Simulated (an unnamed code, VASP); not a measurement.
In3TeMo3 in VASP and in the unnamed code

```
CELL_PARAMETERS angstrom
4.14728 2.39443 2.34861
-4.14728 2.39443 2.34861
0.00000 -4.78886 2.34861
ATOMIC_POSITIONS crystal
In 0.10899 0.49030 0.10899
In 0.49030 0.10899 0.10899
In 0.10899 0.10899 0.49030
Te 0.80602 0.80602 0.80602
Mo 0.25086 0.66192 0.66192
Mo 0.66192 0.66192 0.25086
Mo 0.66192 0.25086 0.66192
```

Change from the starting cell: species swapped into the Tl3AsSe3 type (R3m, No. 160).

Alike in both runs: task single point; functional PBE; k mesh 3 × 3 × 3; occupations gaussian, width 0.1 eV; no spin polarisation.

|  | VASP | unnamed code |
| --- | --- | --- |
| version | VASP 6.6.1 | unnamed code |
| potentials or method | VASP PAW PBE potentials, release 64 (In_d, Te, Mo_sv) | scalar-relativistic, plane waves, PAW |
| plane-wave cutoff (eV) | 500 | 420 |
| valence electrons in the cell | 87 | 97 |

|  | VASP | unnamed code | unnamed code less VASP |
| --- | --- | --- | --- |
| gap on the k mesh at the Fermi level (eV) | none | none | - |
| pressure (GPa) | -0.1 | -0.2 | -0.10 |
| traceless stress, the component that is largest in VASP (GPa) | -0.11 | -0.12 | -0.008 |
| rms of the force components (eV/Å) | 0.017 | 0.019 | +0.0020 |

Atom by atom the forces differ by 0.002 eV/Å (rms over components). A gap of «none» marks a metal or a gap that the smearing closes. VASP's potentials hold 87 valence electrons a cell and the unnamed code's 97, so a difference there can come from the potentials and not from the codes.

The k mesh is coarse, so the values compare programs but aren't converged. Spin-orbit coupling is off throughout.

How long it took:

|  | VASP | unnamed code |
| --- | --- | --- |
| wall time | not given | 5.3 s |
| run on | 1 core | 1 thread |
| processor | Intel Xeon 8259CL | Arm Neoverse V2 |
| launch command | `mpirun -np 1 vasp_std > vasp.out` | `dft run input.yaml --threads 1 --pin off --max-ram 2560MiB --backend cpu --events-out ev --progress --plain --runs-dir out` |

Each time is that of a single run on a host shared with other jobs, which can slow it. A time includes anything else that the run computed. The unnamed code was a development build.
